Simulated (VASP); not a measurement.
Wanted: the native input for a VASP 6.6.1 run.

```
Task                               : single point
Functional                         : HSE06
Potentials or basis                : VASP PAW PBE potentials, release 64 (B, N)
Cutoff                             : 520 eV
k mesh                             : 8 × 8 × 8
Occupations                        : gaussian, width 0.01 eV
Spin                               : no spin polarisation
Dipole correction                  : no
Grid for exact exchange (PRECFOCK) : Normal
Further INCAR settings             : ALGO = Normal; EDIFF = 1e-06; NBANDS = 11
Share of exact exchange            : 0.25
Screening parameter                : 0.2079 1/Å
```

Crystal: BN.

```xyz
2
Lattice="0.0431 1.8479 1.8479 1.8479 0.0431 1.8479 1.8479 1.8479 0.0431" Properties=species:S:1:pos:R:3 pbc="T T T"
B    -0.0014   -0.0014   -0.0014
N     0.9361    0.9361    0.9361
```

This cell differs from its parent crystal: strain along [111] +3.6%.

These files were run (other wordings do the same):

POSCAR

```
BN
1.0
    0.0430751675      1.8479006210      1.8479006210
    1.8479006210      0.0430751675      1.8479006210
    1.8479006210      1.8479006210      0.0430751675
B N
1 1
Direct
   -0.0003674759     -0.0003674759     -0.0003674759
    0.2503674759      0.2503674759      0.2503674759
```

INCAR.step1

```
SYSTEM = BN
ALGO = Normal
EDIFF = 1E-5
ENCUT = 520
GGA = PE
ISIF = 2
ISMEAR = 0
LASPH = .True.
LCHARG = .False.
LREAL = .False.
LWAVE = .True.
NBANDS = 11
NELM = 60
PREC = Accurate
SIGMA = 0.01
```

INCAR.step2

```
SYSTEM = BN
ALGO = Normal
EDIFF = 1E-6
ENCUT = 520
GGA = PE
HFSCREEN = 0.2079
ISIF = 2
ISMEAR = 0
ISTART = 1
LASPH = .True.
LCHARG = .False.
LHFCALC = .True.
LREAL = .False.
LWAVE = .False.
NBANDS = 11
NELM = 60
PREC = Accurate
PRECFOCK = Normal
SIGMA = 0.01
```

KPOINTS

```
k-points
0
Gamma
  8 8 8
  0 0 0
```

Potentials or basis: VASP PAW PBE potentials, release 64 (B, N).

The run is started by

```bash
$ cat potpaw_PBE.64/B/POTCAR potpaw_PBE.64/N/POTCAR > POTCAR
$ cp INCAR.step1 INCAR
$ mpirun -np 1 vasp_std > vasp.out
$ cp INCAR.step2 INCAR
$ mpirun -np 1 vasp_std > vasp.out
```

It gave:

```yaml
Pressure: -16.1 GPa
Largest_force: 0.041 eV/Å
Band_gap_on_the_k_mesh: 5.69 eV (least direct gap 9.38 eV)
```

Caveat: the cell differs from its parent crystal (strain along [111] +3.6%); the cell stands under tension; the PAW data sets were made with another functional, which shifts forces and pressure a little.

It took 12 min on 1 thread of Intel(R) Xeon(R) 6975P-C (Granite Rapids), with other jobs on the host, peak memory 0.23 GiB.
